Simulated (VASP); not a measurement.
# Hf (P6_3/mmc) in VASP: single point with PBE

Aim: the single point of Hf with PBE.

Everything below comes from runs of VASP 6.6.1. Logs are shortened: lines on timing, memory, paths and dates and some standing lists are left out, and cuts for length are marked.

### 1 The cell of the first run

Symmetry: P6_3/mmc, No. 194, hexagonal system. Conventional cell: a = 3.206 Å, b = 3.206 Å, c = 5.061 Å, α = 90.00°, β = 90.00°, γ = 120.00°. Hf (site symmetry -6m2) has 12 Hf at 3.14 to 3.21 Å within 4.1 Å.

### 2 Single point, PBE

Input file INCAR:

```
  PREC = Accurate
  ENCUT = 500
  EDIFF = 1E-6
  ISMEAR = 1
  SIGMA = 0.1
  LREAL = F
  LASPH = T
  NELM = 120
  ALGO = Normal
  ISIF = 2
  LWAVE = F
  LCHARG = T
  GGA = PE
  LELF = T
  LVHAR = T
  NBANDS = 17
  GGA_COMPAT = F
```

Input file KPOINTS:

```
Automatic mesh
0
Gamma
  14 14 8
```

Input file POSCAR:

```
Hf
1.0
    3.2056466772      0.0000000000      0.0000000000
   -1.6028233386      2.7761714580      0.0000000000
    0.0000000000      0.0000000000      5.0607720958
Hf
2
Direct
    0.3333333333      0.6666666667      0.2500000000
    0.6666666667      0.3333333333      0.7500000000
```

Potentials or basis: VASP PAW PBE potentials, release 64 (Hf_pv).

Command:

```
> cat potpaw_PBE.64/Hf_pv/POTCAR > POTCAR
> mpirun -np 1 vasp_std > vasp.out
```

OUTCAR:

```text
PREC = Accurate
   ENCUT = 500
   EDIFF = 1E-6
   ISMEAR = 1
   LREAL = F
   LASPH = T
   NELM = 120
   ISIF = 2
   GGA = PE

 ion  position               nearest neighbor table
   1  0.333  0.667  0.250-   2 3.14   2 3.14   2 3.14   2 3.14   2 3.14   2 3.14
   2  0.667  0.333  0.750-   1 3.14   1 3.14   1 3.14   1 3.14   1 3.14   1 3.14

  LATTYP: Found a hexagonal cell.
 ALAT       =     3.2056466772
 C/A-ratio  =     1.5787055173

  Lattice vectors:

 A1 = (   3.2056466772,   0.0000000000,   0.0000000000)
 A2 = (  -1.6028233386,   2.7761714580,   0.0000000000)
 A3 = (   0.0000000000,   0.0000000000,   5.0607720958)

Analysis of symmetry for initial positions (statically):
=====================================================================
 Subroutine PRICEL returns:
 Original cell was already a primitive cell.

 Routine SETGRP: Setting up the symmetry group for a
 hexagonal supercell.

 Subroutine GETGRP returns: Found 24 space group operations
 (whereof 12 operations were pure point group operations)
 out of a pool of 24 trial point group operations.

The static configuration has the point symmetry D_3d.
 The point group associated with its full space group is D_6h.

Analysis of symmetry for dynamics (positions and initial velocities):
=====================================================================
 Subroutine PRICEL returns:
 Original cell was already a primitive cell.

 Routine SETGRP: Setting up the symmetry group for a
 hexagonal supercell.

 Subroutine GETGRP returns: Found 24 space group operations
 (whereof 12 operations were pure point group operations)
 out of a pool of 24 trial point group operations.

The dynamic configuration has the point symmetry D_3d.
 The point group associated with its full space group is D_6h.

 Subroutine INISYM returns: Found 24 space group operations
 (whereof 12 operations are pure point group operations),
 and found     1 'primitive' translations

----------------------------------------------------------------------------------------

                                     Primitive cell

  volume of cell :      45.0380

  direct lattice vectors                    reciprocal lattice vectors
     3.205646677  0.000000000  0.000000000     0.311949538  0.180104150  0.000000000
    -1.602823339  2.776171458  0.000000000     0.000000000  0.360208299  0.000000000
     0.000000000  0.000000000  5.060772096     0.000000000  0.000000000  0.197598307

  length of vectors
     3.205646677  3.205646677  5.060772096     0.360208299  0.360208299  0.197598307

  position of ions in fractional coordinates (direct lattice)
     0.333333333  0.666666667  0.250000000
     0.666666667  0.333333333  0.750000000

  ion indices of the primitive-cell ions
   primitive index   ion index
                 1           1
                 2           2

----------------------------------------------------------------------------------------

 KPOINTS: Automatic mesh

Automatic generation of k-mesh.
 Grid dimensions read from file:
 generate k-points for:   14   14    8

 Generating k-lattice:

  Cartesian coordinates                     Fractional coordinates (reciprocal lattice)
     0.022282110  0.012864582  0.000000000     0.071428571  0.000000000  0.000000000
     0.000000000  0.025729164  0.000000000     0.000000000  0.071428571  0.000000000
     0.000000000  0.000000000  0.024699788     0.000000000  0.000000000  0.125000000

  Length of vectors
     0.025729164  0.025729164  0.024699788

  Shift w.r.t. Gamma in fractional coordinates (k-lattice)
     0.000000000  0.000000000  0.000000000

 Subroutine IBZKPT returns following result:
 ===========================================

 Found    120 irreducible k-points:

 Following reciprocal coordinates:
            Coordinates               Weight
  0.000000  0.000000  0.000000      1.000000
  0.071429 -0.000000  0.000000      6.000000
  0.142857  0.000000  0.000000      6.000000
  0.214286 -0.000000  0.000000      6.000000
  0.285714  0.000000  0.000000      6.000000
  0.357143 -0.000000  0.000000      6.000000
[... 16 lines left out ...]
  0.285714  0.285714  0.000000      6.000000
  0.357143  0.285714  0.000000      6.000000
 [... further k-points ...]
   k-points           NKPTS =    120   k-points in BZ     NKDIM =    120   number of bands    NBANDS=     17
   number of dos      NEDOS =    301   number of ions     NIONS =      2
   total plane-waves  NPLWV =  23040
   dimension x,y,z NGX =    24 NGY =   24 NGZ =   40
   dimension x,y,z NGXF=    48 NGYF=   48 NGZF=   80
   ions per type =               2
   NGX,Y,Z   is equivalent  to a cutoff of  12.45, 12.45, 13.14 a.u.
   NGXF,Y,Z  is equivalent  to a cutoff of  24.89, 24.89, 26.28 a.u.
 SYSTEM =  unknown system
   PREC   = accura    normal or accurate (medium, high low for compatibility)
   ISTART =      0    job   : 0-new  1-cont  2-samecut
   ICHARG =      2    charge: 1-file 2-atom 10-const
   ISPIN  =      1    spin polarized calculation?
   LNONCOLLINEAR =      F non collinear calculations
   LSORBIT =      F    spin-orbit coupling
   LASPH  =      T    aspherical Exc in radial PAW
   ENCUT  =  500.0 eV  36.75 Ry    6.06 a.u.   5.84  5.84  9.23*2*pi/ulx,y,z
   NELM   =    120;   NELMIN=  2; NELMDL= -5     # of ELM steps
   EDIFF  = 0.1E-05   stopping-criterion for ELM
   LREAL  =      F    real-space projection
   EDIFFG = 0.1E-04   stopping-criterion for IOM
   NSW    =      0    number of steps for IOM
   IBRION =     -1    ionic relax: 0-MD 1-quasi-New 2-CG
   NFREE  =      0    steps in history (QN), initial steepest desc. (CG)
   ISIF   =      2    stress and relaxation
   ISYM   =      2    0-nonsym 1-usesym 2-fastsym
   POTIM  = 0.5000    time-step for ionic-motion
   TEBEG  =    0.0;   TEEND  =   0.0 temperature during run
   PSTRESS=    0.0 pullay stress
   NELECT =      20.0000    total number of electrons
   NUPDOWN=      -1.0000    fix difference up-down
   EMIN   =  10.00;   EMAX   =-10.00  energy-range for DOS
   EFERMI =   0.00;   METHOD = LEGACY
   ISMEAR =     1;   SIGMA  =   0.10  broadening in eV -4-tet -1-fermi 0-gaus
   EFERMI_NEDOS =   21; number of points for ismear=-14 and -15
   IALGO  =     38    algorithm
   IMIX   =      4    mixing-type and parameters
     AMIX     =   0.40;   BMIX     =  1.00
     AMIX_MAG =   1.60;   BMIX_MAG =  1.00
  volume/ion in A,a.u.               =      22.52       151.97
  Fermi-wavevector in a.u.,A,eV,Ry     =   1.248989  2.360247 21.224726  1.559973
  Thomas-Fermi vector in A             =   2.383050
   LORBIT       =      0    0 simple, 1 ext, 2 COOP (PROOUT), +10 PAW based schemes
   GGA     = PE    functional components
   LHFCALC =     F    Hartree Fock is set to
   AEXX    =    0.0000 exact exchange contribution
   IVDW    =     0    specifies the selected vdW correction
   LEPSILON=     F    determine dielectric tensor
   LRPA    =     F    only Hartree local field effects (RPA)
 non-spin polarized calculation
 Methfessel and Paxton  Order N= 1 SIGMA  =   0.10
  energy-cutoff  :      500.00
  volume of cell :       45.04
 maximum number of plane-waves:      1164
 NGX is ok and might be reduce to    24

 number of electron      20.0000005 magnetization

 Free energy of the ion-electron system (eV)
  ---------------------------------------------------
  ext. energy  EPLUGINS =         0.00000000
  ---------------------------------------------------
  free energy    TOTEN  =       -19.85194382 eV

  energy without entropy =      -19.85309393  energy(sigma->0) =      -19.85232719

 E-fermi :   4.8839     XC(G=0): -11.2532

 val. band max:        4.8815784996   @ k =   0.4286   0.1429   0.3750
 cond. band min:       4.9091185843   @ k =   0.0714  -0.0000   0.5000
 fundamental gap:      0.0275400847
 Fermi energy:         4.8839230563

 k-point     1 :       0.0000    0.0000    0.0000
  band No.  band energies     occupation
      1     -26.2121      2.00000
      2     -25.4804      2.00000
      3     -25.4804      2.00000
      4     -25.3604      2.00000
      5     -25.3538      2.00000
      6     -25.3538      2.00000
[... 9 lines left out ...]
     16       7.4792      0.00000
     17      10.1676      0.00000

 k-point     2 :       0.0714   -0.0000    0.0000
  band No.  band energies     occupation
      1     -26.1992      2.00000
      2     -25.5078      2.00000
      3     -25.4897      2.00000
      4     -25.3828      2.00000
      5     -25.3665      2.00000
      6     -25.3574      2.00000
[... 9 lines left out ...]
     16       7.3323      0.00000
     17      10.2879      0.00000

 k-point     3 :       0.1429    0.0000    0.0000
  band No.  band energies     occupation
      1     -26.1617      2.00000
      2     -25.5845      2.00000
      3     -25.5150      2.00000
      4     -25.4624      2.00000
      5     -25.3846      2.00000
      6     -25.3682      2.00000
[... 9 lines left out ...]
     16       7.4069      0.00000
     17      10.5565      0.00000

 k-point     4 :       0.2143   -0.0000    0.0000
  band No.  band energies     occupation
      1     -26.1033      2.00000
      2     -25.6954      2.00000
      3     -25.5735      2.00000
      4     -25.5502      2.00000
      5     -25.4148      2.00000
      6     -25.3848      2.00000
[... 9 lines left out ...]
     16       8.0475      0.00000
     17      10.8372      0.00000
[... 343 lines left out ...]
      1     -25.9647      2.00000
      2     -25.8337      2.00000
      3     -25.7980      2.00000
      4     -25.7477      2.00000
      5     -25.6227      2.00000
      6     -25.5763      2.00000
[... 9 lines left out ...]
     16      10.7519      0.00000
     17      11.3500      0.00000

 k-point    23 :       0.2857    0.2857    0.0000
  band No.  band energies     occupation
      1     -25.9366      2.00000
      2     -25.8392      2.00000
      3     -25.7875      2.00000
      4     -25.7473      2.00000
      5     -25.6316      2.00000
      6     -25.6161      2.00000
[... 9 lines left out ...]
     16      10.6701      0.00000
     17      11.3380      0.00000

 k-point    24 :       0.3571    0.2857    0.0000
  band No.  band energies     occupation
      1     -25.9389      2.00000
      2     -25.8012      2.00000
      3     -25.7984      2.00000
      4     -25.7417      2.00000
      5     -25.6729      2.00000
      6     -25.6423      2.00000
[... 9 lines left out ...]
     16      10.6216      0.00000
     17      10.6887      0.00000

 [... further k-points ...]

------------------------ aborting loop because EDIFF is reached ----------------------------------------

  FORCE on cell =-STRESS in cart. coord.  units (eV):
  Direction    XX          YY          ZZ          XY          YZ          ZX
  --------------------------------------------------------------------------------------
  -------------------------------------------------------------------------------------
  Total       -0.1188746     -0.1188746     -0.1545341      0.0000000     -0.0000000      0.0000000
  in kB       -4.2288368     -4.2288368     -5.4973869      0.0000000     -0.0000000      0.0000000
  external PRESSURE =      -4.6516868 kB  Pullay stress =       0.0000000 kB

 VOLUME and BASIS-vectors are now :
 -----------------------------------------------------------------------------
  energy-cutoff  :      500.00
  volume of cell :       45.04
      direct lattice vectors                 reciprocal lattice vectors
     3.205646677  0.000000000  0.000000000     0.311949538  0.180104150  0.000000000
    -1.602823339  2.776171458  0.000000000     0.000000000  0.360208299  0.000000000
     0.000000000  0.000000000  5.060772096     0.000000000  0.000000000  0.197598307

 POSITION                                       TOTAL-FORCE (eV/Angst)
 -----------------------------------------------------------------------------------
     -0.00000      1.85078      1.26519        -0.000000     -0.000000      0.000000
      1.60282      0.92539      3.79558         0.000000      0.000000      0.000000
 -----------------------------------------------------------------------------------
    total drift:                                0.000000     -0.000000      0.000000

  FREE ENERGIE OF THE ION-ELECTRON SYSTEM (eV)
  ---------------------------------------------------
  free  energy   TOTEN  =       -19.8519438247 eV

  energy  without entropy=      -19.8530939299  energy(sigma->0) =      -19.85232719
```

It took 41 s on 1 thread of Intel Xeon 8481C, shared host; peak memory 0.21 GiB.

What came out:

| Quantity | Value |
| --- | --- |
| Free energy | -19.8519 eV |
| Pressure | -0.5 GPa |
| Band gap on the k mesh | zero (bands 10 and 11 overlap by 1.54 eV) |

Stress tensor (GPa, compression positive):
```
-0.42  0.00  0.00
 0.00 -0.42  0.00
 0.00  0.00 -0.55
```

Caveat: spin-orbit coupling is left out, which moves the levels of the heavy elements.

The gap in the log of VASP goes by the Fermi energy; the results here count the filled bands.